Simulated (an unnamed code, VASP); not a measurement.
**Ge in VASP and in the unnamed code**

The input INCAR:

```
PREC = Accurate
ENCUT = 520
EDIFF = 1E-6
ISMEAR = -1
SIGMA = 0.05
LREAL = False
LASPH = True
NELM = 80
ALGO = Normal
ISIF = 2
LWAVE = False
LCHARG = True
GGA = PE
LELF = True
LVHAR = True
NBANDS = 36
```

Contents of KPOINTS:

```
Automatic mesh
0
Gamma
  7 7 7
```

Contents of POSCAR:

```
Ge
1.0
    0.0000000000      2.8857400000      5.1156650000
    2.6304970000      0.0000000000      5.1156650000
    2.6304970000      2.8857400000      0.0000000000
Ge
4
Direct
    0.7264900000      0.2735100000      0.7264900000
    0.2735100000      0.7264900000      0.2735100000
    0.2181330000      0.2181330000      0.7818670000
    0.7818670000      0.7818670000      0.2181330000
```

The input input.yaml:

```yaml
crystal:
  lattice:
    - [0.0, 2.88574, 5.115665]
    - [2.630497, 0.0, 5.115665]
    - [2.630497, 2.88574, 0.0]
  atoms:
    - { symbol: Ge, position: [0.72649, 0.27351, 0.72649] }
    - { symbol: Ge, position: [0.27351, 0.72649, 0.27351] }
    - { symbol: Ge, position: [0.218133, 0.218133, 0.781867] }
    - { symbol: Ge, position: [0.781867, 0.781867, 0.218133] }
hamiltonian:
  xc: pbe
  pseudopotentials: { kind: paw }
kpoints:
  mp_grid: { grid: [7, 7, 7] }
scf:
  occupations: { method: fermi_dirac, width: 0.05 }
output:
  forces: true
  stress: true
  eigenvalues: true
```

Alike in both runs: task single point; functional PBE; k mesh 7 × 7 × 7; occupations fermi-dirac, width 0.05 eV; no spin polarisation.

|  | VASP | unnamed code |
| --- | --- | --- |
| version | VASP 6.6.1 | unnamed code |
| potentials or method | VASP PAW PBE potentials, release 64 (Ge_d) | unnamed-code PAW |
| plane-wave cutoff (eV) | 520 | 420 |
| valence electrons in the cell | 56 | 56 |

```csv
,VASP,unnamed code,unnamed code less VASP
gap on the k mesh at the Fermi level (eV),none,none,-
pressure (GPa),0.0,0.0,+0.05
"traceless stress, the component that is largest in VASP (GPa)",0.47,0.47,0.000
rms of the force components (eV/Å),0.029,0.029,-0.0005
```

Atom by atom the forces differ by 0.001 eV/Å (rms over components). A gap of «none» marks a metal or a gap that the smearing closes. The functional is the same, so the differences come from potentials, cutoffs and numerics.

Time and hardware:

|  | VASP | unnamed code |
| --- | --- | --- |
| wall time | not given | 8.9 s |
| run on | 1 core | 2 threads |
| processor | Intel Xeon 6975P-C | Intel Xeon at 2.5 GHz (Skylake/Cascade Lake) |
| launch command | `mpirun -np 1 vasp_std > vasp.out` | `dft run input.yaml --threads 2 --pin off --max-ram 5120MiB --backend cpu --events-out ev --progress --plain --runs-dir out` |

Each run was timed once on a shared host, so it is rough. A time includes anything else that the run computed. The unnamed code was a development build. These times show the scale of the cost.
